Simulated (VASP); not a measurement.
Ba, 2 atoms in the cell. It takes space group Fd-3m (No. 227, cubic). The conventional cell has a = 8.680 Å, b = 8.680 Å, c = 8.680 Å, α = 90.00°, β = 90.00°, γ = 90.00°. Ba (site symmetry -43m) has 4 Ba at 3.76 Å within 4.9 Å. This isn't the form of Ba at room conditions, which is bcc.

| Property | Result |
| --- | --- |
| Program | VASP 6.6.1 |
| Task | relaxation of cell and atoms |
| Functional | LDA |
| Potentials or basis | VASP PAW LDA potentials, release 64 (Ba_sv) |
| Cutoff | 500 eV |
| k mesh | 5 × 5 × 5 |
| Occupations | fermi-dirac, width 0.1 eV |
| Spin | no spin polarisation |
| Dipole correction | no |
| Further INCAR settings | ALGO = Normal; EDIFF = 1e-07; IBRION = 2; EDIFFG = -0.03; NSW = 60; ISIF = 3 |

Potentials or basis: VASP PAW LDA potentials, release 64 (Ba_sv).

Command:

```console
$ cat potpaw_LDA.64/Ba_sv/POTCAR > POTCAR
$ mpirun -np 1 vasp_std > vasp.out
```

Hardware: 1 thread of Intel Xeon 8481C, with other jobs on the host.

Problem. Estimate the wall time of this run.

Solution. Run time: 3.4 min on 1 thread of Intel Xeon 8481C, on a shared host, peak memory 0.27 GiB. Counts: scf iterations 74, k points 10, ion steps 8.
